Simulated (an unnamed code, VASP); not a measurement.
BaNaMg6: VASP beside the unnamed code

```
CELL_PARAMETERS angstrom
5.31336 0.00000 0.00000
0.00000 3.29541 6.34799
0.00000 -3.29541 6.34799
ATOMIC_POSITIONS crystal
Ba 0.50000 0.67770 0.67770
Mg 0.00000 0.84918 0.84918
Mg 0.00000 0.33245 0.33245
Mg 0.00000 0.30332 0.81974
Mg 0.00000 0.81974 0.30332
Mg 0.50000 0.17106 0.67783
Mg 0.50000 0.67783 0.17106
Na 0.50000 0.16872 0.16872
```

Alike in both runs: task single point; functional PBE; k mesh 5 × 5 × 5; occupations fermi-dirac, width 0.05 eV; no spin polarisation.

```csv
,VASP,unnamed code
version,VASP 6.6.1,unnamed code
potentials or method,"VASP PAW PBE potentials, release 64 (Ba_sv, Mg, Na_pv)",unnamed-code PAW
plane-wave cutoff (eV),520,420
valence electrons in the cell,29,79
```

The unnamed code gave:

* gap on the k mesh at the Fermi level (eV): none
* pressure (GPa): 1.1
* traceless stress, the component that is largest in VASP (GPa): -0.05
* rms of the force components (eV/Å): 0.030

Problem. Which values does VASP return?

Solution. gap on the k mesh at the Fermi level (eV): none; pressure (GPa): 1.0; traceless stress, the component that is largest in VASP (GPa): -0.04; rms of the force components (eV/Å): 0.031.

Atom by atom the forces differ by 0.004 eV/Å (rms over components). A gap of «none» marks a metal or a gap that the smearing closes. VASP's potentials hold 29 valence electrons a cell and the unnamed code's 79, so a difference there can come from the potentials and not from the codes.

Neither program's run includes spin-orbit coupling.

Time and hardware:

|  | VASP | unnamed code |
| --- | --- | --- |
| wall time | not given | 6.4 s |
| run on | 1 core | 4 threads |
| processor | Intel Xeon Platinum 8259CL (Skylake/Cascade Lake) | Arm Neoverse V1 |
| launch command | `mpirun -np 1 vasp_std > vasp.out` | `dft run input.yaml --threads 4 --pin off --max-ram 10240MiB --backend cpu --events-out ev --progress --plain --runs-dir out` |

Each run was timed once on a shared host, so it is rough. A run may also have computed things that aren't shown. The unnamed code was a development build.
